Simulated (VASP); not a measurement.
CsH:

```
Cs H
1.0
     4.36823    0.00000    0.00000
    -2.18411    3.78300    0.00000
     0.00000    0.00000    7.84906
Cs H
2 2
Direct
  0.00000 0.00000 0.00000
  0.00000 0.00000 0.50000
  0.33333 0.66667 0.25000
  0.66667 0.33333 0.75000
```

Base run:

```yaml
Program: VASP 6.6.1
Functional: PBE
Potentials_or_basis: VASP PAW PBE potentials, release 64 (Cs_sv, H)
Cutoff: 500 eV
k_mesh: 6 × 6 × 4
Occupations: gaussian, width 0.01 eV
Spin: no spin polarisation
```

Its results: band gap on the k mesh 2.27 eV; pressure 0.3 GPa.

Task: The run is repeated on the same cell with these changes: functional from PBE to r2SCAN; cutoff from 500 eV to 550 eV; k mesh from 6 × 6 × 4 to 6 × 6 × 2. What comes out?

Result: Band gap on the k mesh 2.59 eV; pressure 0.0 GPa.

Several settings changed at once.

Caveats: spin-orbit coupling is left out, which moves the levels of the heavy elements; the PAW data sets were made with another functional, which shifts forces and pressure a little (at least some runs).

A k mesh can miss the band edges.

Wall time of the runs with 4 atoms in the input: PBE single point, 32 s; r2SCAN single point, 96 s. They ran on one MPI rank of Intel Xeon 8481C. Launch command: `mpirun -np 1 vasp_std > vasp.out`. The times give a sense of scale, and aren't a controlled comparison. The hosts were shared with other jobs.
